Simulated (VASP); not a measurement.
# Ga2SiS (R3m) in VASP: further runs

Ga2SiS is run at these levels: PBE; tasks: relaxation of cell and atoms, single point.

Everything below comes from runs of VASP 6.6.1. Logs are shortened: lines on timing, memory, paths and dates and some standing lists are left out, and cuts for length are marked.

**1. The cell of the first run**

The structure is trigonal, space group R3m (No. 160). Conventional cell: a = 3.710 Å, b = 3.710 Å, c = 18.190 Å, α = 90.00°, β = 90.00°, γ = 120.00°. Ga (site symmetry 3m) has 3 S at 2.27 Å and 1 Si at 2.27 Å within 3.0 Å. Within 3.0 Å of Ga (site symmetry 3m) lie 3 Si at 2.27 Å and 1 S at 2.27 Å. Si (site symmetry 3m) has 4 Ga at 2.27 Å within 3.0 Å. S (site symmetry 3m) has 4 Ga at 2.27 Å within 3.0 Å.

**2. Relaxation of cell and atoms, PBE**

Input file INCAR:

```
ALGO = Normal ; EDIFF = 1E-7
EDIFFG = -0.08 ; ENCUT = 500
GGA = PE ; GGA_COMPAT = F
IBRION = 2 ; ISIF = 3
ISMEAR = 0 ; LASPH = T
LCHARG = F ; LREAL = F
LWAVE = F ; NELM = 120
NELMIN = 4 ; NSW = 36
PREC = Accurate ; SIGMA = 0.15
```

Input file KPOINTS:

```
k-points
0
Gamma
  4 4 4
```

Input file POSCAR:

```
Ga2SiS
1.0
    1.8550000000      1.0709847500      6.0633333300
   -1.8550000000      1.0709847500      6.0633333300
    0.0000000000     -2.1419695000      6.0633333300
Ga Si S
2 1 1
Direct
    0.8750000000      0.8750000000      0.8750000000
    0.3750000000      0.3750000000      0.3750000000
    0.0000000000      0.0000000000      0.0000000000
    0.5000000000      0.5000000000      0.5000000000
```

Potentials or basis: VASP PAW PBE potentials, release 64 (Ga_d, Si, S).

On the command line:

```console
> cat potpaw_PBE.64/Ga_d/POTCAR potpaw_PBE.64/Si/POTCAR potpaw_PBE.64/S/POTCAR > POTCAR
> mpirun -np 1 vasp_std > vasp.out
```

OUTCAR:

```text
EDIFF = 1E-7
   EDIFFG = -0.08
   ENCUT = 500
   GGA = PE
   IBRION = 2
   ISIF = 3
   ISMEAR = 0
   LASPH = T
   LREAL = F
   NELM = 120
   NELMIN = 4
   NSW = 36
   PREC = Accurate

 ion  position               nearest neighbor table
   1  0.875  0.875  0.875-   4 2.27   4 2.27   4 2.27   3 2.27
   2  0.375  0.375  0.375-   3 2.27   3 2.27   3 2.27   4 2.27
   3  0.000  0.000  0.000-   2 2.27   2 2.27   2 2.27   1 2.27
   4  0.500  0.500  0.500-   1 2.27   1 2.27   1 2.27   2 2.27

  LATTYP: Found a trigonal (rhomboedric) cell.
 ALAT       =     6.4305555285
 COS(alpha) =     0.8335741290

  Lattice vectors:

 A1 = (   1.8550000000,   1.0709847500,   6.0633333300)
 A2 = (  -1.8550000000,   1.0709847500,   6.0633333300)
 A3 = (   0.0000000000,  -2.1419695000,   6.0633333300)

Analysis of symmetry for initial positions (statically):
=====================================================================
 Subroutine PRICEL returns:
 Original cell was already a primitive cell.

 Routine SETGRP: Setting up the symmetry group for a
 trigonal (rhombohedral) supercell.

 Subroutine GETGRP returns: Found  6 space group operations
 (whereof  6 operations were pure point group operations)
 out of a pool of 12 trial point group operations.

The static configuration has the point symmetry C_3v.

Analysis of symmetry for dynamics (positions and initial velocities):
=====================================================================
 Subroutine PRICEL returns:
 Original cell was already a primitive cell.

 Routine SETGRP: Setting up the symmetry group for a
 trigonal (rhombohedral) supercell.

 Subroutine GETGRP returns: Found  6 space group operations
 (whereof  6 operations were pure point group operations)
 out of a pool of 12 trial point group operations.

The dynamic configuration has the point symmetry C_3v.

 Subroutine INISYM returns: Found  6 space group operations
 (whereof  6 operations are pure point group operations),
 and found     1 'primitive' translations

----------------------------------------------------------------------------------------

                                     Primitive cell

  volume of cell :      72.2753

  direct lattice vectors                    reciprocal lattice vectors
     1.855000000  1.070984750  6.063333330     0.269541779  0.155620019  0.054975261
    -1.855000000  1.070984750  6.063333330    -0.269541779  0.155620019  0.054975261
     0.000000000 -2.141969500  6.063333330     0.000000000 -0.311240037  0.054975261

  length of vectors
     6.430555529  6.430555529  6.430555529     0.316057970  0.316057970  0.316057969

  position of ions in fractional coordinates (direct lattice)
     0.875000000  0.875000000  0.875000000
     0.375000000  0.375000000  0.375000000
     0.000000000  0.000000000  0.000000000
     0.500000000  0.500000000  0.500000000

  ion indices of the primitive-cell ions
   primitive index   ion index
                 1           1
                 2           2
                 3           3
                 4           4

----------------------------------------------------------------------------------------

 KPOINTS: k-points

Automatic generation of k-mesh.
 Grid dimensions read from file:
 generate k-points for:    4    4    4

 Generating k-lattice:

  Cartesian coordinates                     Fractional coordinates (reciprocal lattice)
     0.067385445  0.038905005  0.013743815     0.250000000 -0.000000000  0.000000000
    -0.067385445  0.038905005  0.013743815    -0.000000000  0.250000000  0.000000000
     0.000000000 -0.077810009  0.013743815     0.000000000  0.000000000  0.250000000

  Length of vectors
     0.079014492  0.079014492  0.079014492

  Shift w.r.t. Gamma in fractional coordinates (k-lattice)
     0.000000000  0.000000000  0.000000000

 Subroutine IBZKPT returns following result:
 ===========================================

 Found     13 irreducible k-points:

 Following reciprocal coordinates:
            Coordinates               Weight
  0.000000  0.000000  0.000000      1.000000
  0.250000 -0.000000 -0.000000      6.000000
  0.500000 -0.000000 -0.000000      3.000000
  0.250000  0.250000 -0.000000      6.000000
  0.500000  0.250000 -0.000000     12.000000
 -0.250000  0.250000  0.000000      6.000000
  0.500000  0.500000 -0.000000      3.000000
  0.250000  0.250000  0.250000      2.000000
  0.500000  0.250000  0.250000      6.000000
 -0.250000  0.250000  0.250000      6.000000
  0.500000  0.500000  0.250000      6.000000
 -0.250000  0.500000  0.250000      6.000000
  0.500000  0.500000  0.500000      1.000000
   k-points           NKPTS =     13   k-points in BZ     NKDIM =     13   number of bands    NBANDS=     22
   number of dos      NEDOS =    301   number of ions     NIONS =      4
   total plane-waves  NPLWV = 110592
   dimension x,y,z NGX =    48 NGY =   48 NGZ =   48
   dimension x,y,z NGXF=    96 NGYF=   96 NGZF=   96
   ions per type =               2   1   1
   NGX,Y,Z   is equivalent  to a cutoff of  12.41, 12.41, 12.41 a.u.
   NGXF,Y,Z  is equivalent  to a cutoff of  24.82, 24.82, 24.82 a.u.
 SYSTEM =  unknown system
   PREC   = accura    normal or accurate (medium, high low for compatibility)
   ISTART =      0    job   : 0-new  1-cont  2-samecut
   ICHARG =      2    charge: 1-file 2-atom 10-const
   ISPIN  =      1    spin polarized calculation?
   LNONCOLLINEAR =      F non collinear calculations
   LSORBIT =      F    spin-orbit coupling
   LASPH  =      T    aspherical Exc in radial PAW
   ENCUT  =  500.0 eV  36.75 Ry    6.06 a.u.  11.72 11.72 11.72*2*pi/ulx,y,z
   NELM   =    120;   NELMIN=  4; NELMDL= -5     # of ELM steps
   EDIFF  = 0.1E-06   stopping-criterion for ELM
   LREAL  =      F    real-space projection
   EDIFFG = -.8E-01   stopping-criterion for IOM
   NSW    =     36    number of steps for IOM
   IBRION =      2    ionic relax: 0-MD 1-quasi-New 2-CG
   NFREE  =      1    steps in history (QN), initial steepest desc. (CG)
   ISIF   =      3    stress and relaxation
   ISYM   =      2    0-nonsym 1-usesym 2-fastsym
   POTIM  = 0.5000    time-step for ionic-motion
   TEBEG  =    0.0;   TEEND  =   0.0 temperature during run
   PSTRESS=    0.0 pullay stress
   NELECT =      36.0000    total number of electrons
   NUPDOWN=      -1.0000    fix difference up-down
   EMIN   =  10.00;   EMAX   =-10.00  energy-range for DOS
   EFERMI =   0.00;   METHOD = LEGACY
   ISMEAR =     0;   SIGMA  =   0.15  broadening in eV -4-tet -1-fermi 0-gaus
   EFERMI_NEDOS =   21; number of points for ismear=-14 and -15
   IALGO  =     38    algorithm
   IMIX   =      4    mixing-type and parameters
     AMIX     =   0.40;   BMIX     =  1.00
     AMIX_MAG =   1.60;   BMIX_MAG =  1.00
  volume/ion in A,a.u.               =      18.07       121.93
  Fermi-wavevector in a.u.,A,eV,Ry     =   1.297714  2.452324 22.913054  1.684062
  Thomas-Fermi vector in A             =   2.429089
   LORBIT       =      0    0 simple, 1 ext, 2 COOP (PROOUT), +10 PAW based schemes
   GGA     = PE    functional components
   LHFCALC =     F    Hartree Fock is set to
   AEXX    =    0.0000 exact exchange contribution
   IVDW    =     0    specifies the selected vdW correction
   LEPSILON=     F    determine dielectric tensor
   LRPA    =     F    only Hartree local field effects (RPA)
 conjugate gradient relaxation of ions
 non-spin polarized calculation
 Gauss-broadening in eV      SIGMA  =   0.15
  energy-cutoff  :      500.00
  volume of cell :       72.28
 maximum number of plane-waves:      1853
 NGX is ok and might be reduce to    48
   NGX = 23   NGY = 23   NGZ = 23

--------------------------------------- Ionic step        1  -------------------------------------------

 number of electron      36.0000010 magnetization

 Free energy of the ion-electron system (eV)
  ---------------------------------------------------
  ext. energy  EPLUGINS =         0.00000000
  ---------------------------------------------------
  free energy    TOTEN  =       -14.92247858 eV

  energy without entropy =      -14.91175116  energy(sigma->0) =      -14.91711487

 E-fermi :   6.7700     XC(G=0): -10.3622

 val. band max:        6.6104808848   @ k =   0.2500   0.2500  -0.0000
 cond. band min:       6.8362723889   @ k =  -0.2500   0.2500   0.2500
 fundamental gap:      0.2257915041
 Fermi energy:         6.7700457573

 k-point     1 :       0.0000    0.0000    0.0000
  band No.  band energies     occupation
      1     -10.1367      2.00000
      2      -9.5749      2.00000
      3      -9.5749      2.00000
      4      -9.3887      2.00000
      5      -9.3887      2.00000
      6      -9.2388      2.00000
[... 14 lines left out ...]
     21       9.3180      0.00000
     22       9.6707      0.00000
[... 586 lines left out ...]
 POSITION                                       TOTAL-FORCE (eV/Angst)
 -----------------------------------------------------------------------------------
     -0.00000      0.00000     17.11889         0.000000     -0.000000     -0.008038
     -0.00000      0.00000      7.14282         0.000000      0.000000     -0.029123
     -0.00000      0.00000      0.10095         0.000000     -0.000000     -0.033499
     -0.00000      0.00000      9.64992        -0.000000      0.000000      0.070660
 -----------------------------------------------------------------------------------
    total drift:                               -0.000000     -0.000000      0.001376

  FREE ENERGIE OF THE ION-ELECTRON SYSTEM (eV)
  ---------------------------------------------------
  free  energy   TOTEN  =       -16.0253625336 eV

  energy  without entropy=      -16.0135784203  energy(sigma->0) =      -16.01947048

--------------------------------------- Ionic step        9  -------------------------------------------

 number of electron      36.0000000 magnetization

 Free energy of the ion-electron system (eV)
  ---------------------------------------------------
  ext. energy  EPLUGINS =         0.00000000
  ---------------------------------------------------
  free energy    TOTEN  =       -16.02672248 eV

  energy without entropy =      -16.01489365  energy(sigma->0) =      -16.02080807

 E-fermi :   4.5264     XC(G=0):  -9.3275

 val. band max:        4.5132020090   @ k =   0.5000   0.5000   0.5000
 cond. band min:       4.6180964177   @ k =   0.2500   0.2500   0.2500
 fundamental gap:      0.1048944087
 Fermi energy:         4.5264039598

 k-point     1 :       0.0000    0.0000    0.0000
  band No.  band energies     occupation
      1     -11.1738      2.00000
      2     -11.1738      2.00000
      3     -11.1720      2.00000
      4     -11.0925      2.00000
      5     -11.0925      2.00000
      6     -10.4756      2.00000
[... 14 lines left out ...]
     21       7.4184      0.00000
     22       7.4184      0.00000
[... 320 lines left out ...]
 POSITION                                       TOTAL-FORCE (eV/Angst)
 -----------------------------------------------------------------------------------
     -0.00000      0.00000     17.02592         0.000000      0.000000     -0.061761
     -0.00000      0.00000      7.10094         0.000000     -0.000000     -0.030990
     -0.00000      0.00000      0.09911        -0.000000     -0.000000      0.040655
     -0.00000      0.00000      9.60131        -0.000000      0.000000      0.052097
 -----------------------------------------------------------------------------------
    total drift:                               -0.000000     -0.000000      0.001410

  FREE ENERGIE OF THE ION-ELECTRON SYSTEM (eV)
  ---------------------------------------------------
  free  energy   TOTEN  =       -16.0267224821 eV

  energy  without entropy=      -16.0148936493  energy(sigma->0) =      -16.02080807

 reached required accuracy - stopping structural energy minimisation
```

Wall time 9.4 min (1 thread of Intel Xeon 8259CL, shared host); peak memory 0.34 GiB.

Results:

| Property | Result |
| --- | --- |
| Free energy | -16.0267 eV |
| Relaxed volume | 22.54 Å³/atom |
| Relaxed cell | a = 6.849 Å, b = 6.849 Å, c = 6.849 Å, α = 34.13°, β = 34.13°, γ = 34.13° |
| Space group after relaxing (to 0.1 Å) | R3m (No. 160) |
| Energy gained by relaxing | 276.1 meV/atom |
| Ionic steps | 9 |
| Pressure after relaxing | 0.1 GPa |
| Largest force after relaxing | 0.062 eV/Å |
| Band gap on the k mesh | zero (bands 18 and 19 overlap by 0.29 eV) |

Forces in eV/Å, atoms in the order of the input:
```
Ga   0.000  0.000 -0.062
Ga   0.000  0.000 -0.031
Si   0.000  0.000  0.041
S    0.000  0.000  0.052
```

Step by step:
| step | energy change (eV) | largest force (eV/Å) | pressure (GPa) | volume (Å³) |
| --- | --- | --- | --- | --- |
| 1 | 0.0000 | 0.9598 | 20.34 | 72.28 |
| 2 | -0.9078 | 0.7146 | -4.30 | 99.02 |
| 3 | -1.0151 | 0.8416 | -0.37 | 90.70 |
| 4 | -1.0151 | 0.8362 | -0.60 | 91.10 |
| 5 | -1.0688 | 0.4941 | -0.46 | 90.91 |
| 6 | -1.1027 | 0.0688 | -0.18 | 90.59 |
| 7 | -1.1029 | 0.0649 | -0.16 | 90.56 |
| 8 | -1.1029 | 0.0707 | -0.16 | 90.55 |
| 9 | -1.1042 | 0.0618 | 0.07 | 90.16 |

Final structure:
```cif
data_structure
_symmetry_space_group_name_H-M 'P 1'
_symmetry_Int_Tables_number 1
_cell_length_a 6.8485
_cell_length_b 6.8485
_cell_length_c 6.8485
_cell_angle_alpha 34.132
_cell_angle_beta 34.132
_cell_angle_gamma 34.132
_cell_volume 90.16
loop_
_atom_site_label
_atom_site_type_symbol
_atom_site_fract_x
_atom_site_fract_y
_atom_site_fract_z
_atom_site_occupancy
Ga1 Ga 0.88081 0.88081 0.88081 1
Ga2 Ga 0.36736 0.36736 0.36736 1
Si1 Si 0.00513 0.00513 0.00513 1
S1 S 0.49671 0.49671 0.49671 1
```

Caveat: the k points lie up to 0.46 Å⁻¹ apart in the final cell; the volume moved by over 15 % at a fixed basis, so the end points are rough; semilocal functionals underestimate gaps, and a narrow one can read as zero; the relaxation stopped at a loose force limit of 0.08 eV/Å, so its end isn't a converged minimum.

**3. Single point, PBE**

This run uses another cell than the first one, of 22.60 Å³/atom.

Input file INCAR:

```
PREC = Accurate
ENCUT = 500
EDIFF = 1E-6
ISMEAR = 0
SIGMA = 0.1
LREAL = F
LASPH = T
NELM = 120
ALGO = Normal
ISIF = 2
LWAVE = F
LCHARG = F
GGA = PE
NBANDS = 26
GGA_COMPAT = F
```

Input file KPOINTS:

```
Automatic mesh
0
Gamma
  6 6 6
```

Input file POSCAR:

```
Ga2SiS
1.0
    2.0169542902      1.1644891024      6.4142025154
   -2.0169542902      1.1644891024      6.4142025154
    0.0000000000     -2.3289782048      6.4142025154
Ga Si S
2 1 1
Direct
    0.0535605335      0.0535605335      0.0535605335
    0.5667903631      0.5667903631      0.5667903631
    0.9286472514      0.9286472514      0.9286472514
    0.4369878820      0.4369878820      0.4369878820
```

Potentials or basis: VASP PAW PBE potentials, release 64 (Ga_d, Si, S).

On the command line:

```console
> cat potpaw_PBE.64/Ga_d/POTCAR potpaw_PBE.64/Si/POTCAR potpaw_PBE.64/S/POTCAR > POTCAR
> mpirun -np 1 vasp_std > vasp.out
```

Run time: 5.1 min. Hardware: 1 thread of Intel Xeon 8259CL, shared host; peak memory 0.38 GiB.

It converged, with:

```
Free energy            : -16.0908 eV
Pressure               : 0.0 GPa
Largest force          : 0.193 eV/Å
Band gap on the k mesh : zero (bands 18 and 19 overlap by 0.40 eV)
```

Forces on the atoms (eV/Å):
```
Ga   0.000  0.000 -0.162
Ga   0.000  0.000  0.193
Si   0.000  0.000 -0.139
S    0.000  0.000  0.108
```

Stress tensor (GPa, compression positive):
```
-0.13  0.00  0.00
 0.00 -0.13  0.00
 0.00  0.00  0.29
```

Levels at points of the mesh, in eV from the Fermi level:
| k point | band 16 | band 17 | band 18 | band 19 | band 20 | band 21 |
| --- | --- | --- | --- | --- | --- | --- |
| (0.00, 0.00, 0.00) | -1.61 | -0.73 | 0.33 | 0.33 | 2.18 | 2.86 |
| (0.50, 0.00, 0.00) | -4.11 | -3.27 | -1.36 | 0.94 | 2.23 | 3.25 |
| (0.50, 0.50, 0.00) | -3.47 | -1.70 | -1.03 | -0.07 | 1.07 | 1.85 |
| (0.50, 0.50, 0.50) | -3.33 | -0.13 | 0.09 | 0.09 | 1.99 | 3.39 |

Caveat: semilocal functionals underestimate gaps, and a narrow one can read as zero.

The gap in the log of VASP goes by the Fermi energy; the results here count the filled bands.